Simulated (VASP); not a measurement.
The system is Si.

```
Si
1.0
     0.00000    1.91352    2.17330
     1.71003    0.00000    2.17330
     1.71003    1.91352    0.00000
Si
1
Direct
  0.50000 0.50000 0.50000
```

```yaml
Program: VASP 6.6.1
Task: relaxation of cell and atoms
Functional: PBEsol
Potentials_or_basis: VASP PAW PBE potentials, release 64 (Si)
Cutoff: 600 eV
k_mesh: 24 × 24 × 24
Occupations: gaussian, width 0.1 eV
Spin: no spin polarisation
```

At the start: pressure 0.5 GPa; volume 14.22 Å³/atom.

Task: How do energy, volume and symmetry change on relaxing?

Result: Over 16 steps the energy falls by 7.9 meV/atom; space group Fmmm (No. 69, to 0.1 Å) before, I4/mmm (No. 139, to 0.1 Å).

Step by step:
```csv
step,energy change (eV),largest force (eV/Å),pressure (GPa),volume (Å³)
1,0.0000,0.0000,0.49,14.22
2,-0.0005,0.0000,-0.13,14.31
3,-0.0007,0.0000,-0.90,14.43
4,-0.0010,0.0000,-0.95,14.43
5,-0.0018,0.0000,-1.07,14.45
6,-0.0031,0.0000,-1.21,14.47
7,-0.0045,0.0000,-1.50,14.51
8,-0.0058,0.0000,-0.50,14.35
9,-0.0059,0.0000,-0.05,14.28
10,-0.0063,0.0000,0.00,14.26
11,-0.0073,0.0000,0.22,14.21
12,-0.0075,0.0000,0.78,14.11
13,-0.0078,0.0000,0.55,14.15
14,-0.0078,0.0000,-0.47,14.29
15,-0.0079,0.0000,0.05,14.22
16,-0.0079,0.0000,0.02,14.22
```

Final structure:
```
Si
1.0
     0.00000    2.05586    2.12190
     1.62996    0.00000    2.12190
     1.62996    2.05586    0.00000
Si
1
Direct
  0.50000 0.50000 0.50000
```

Caveat: the PAW data sets were made with another functional, which shifts forces and pressure a little.

Timing: the PBEsol cell relaxation behind this took 24 min (wall time) on one MPI rank of Intel Xeon 8259CL. Command: `mpirun -np 1 vasp_std > vasp.out`. The host was shared with other jobs, which can slow a run.
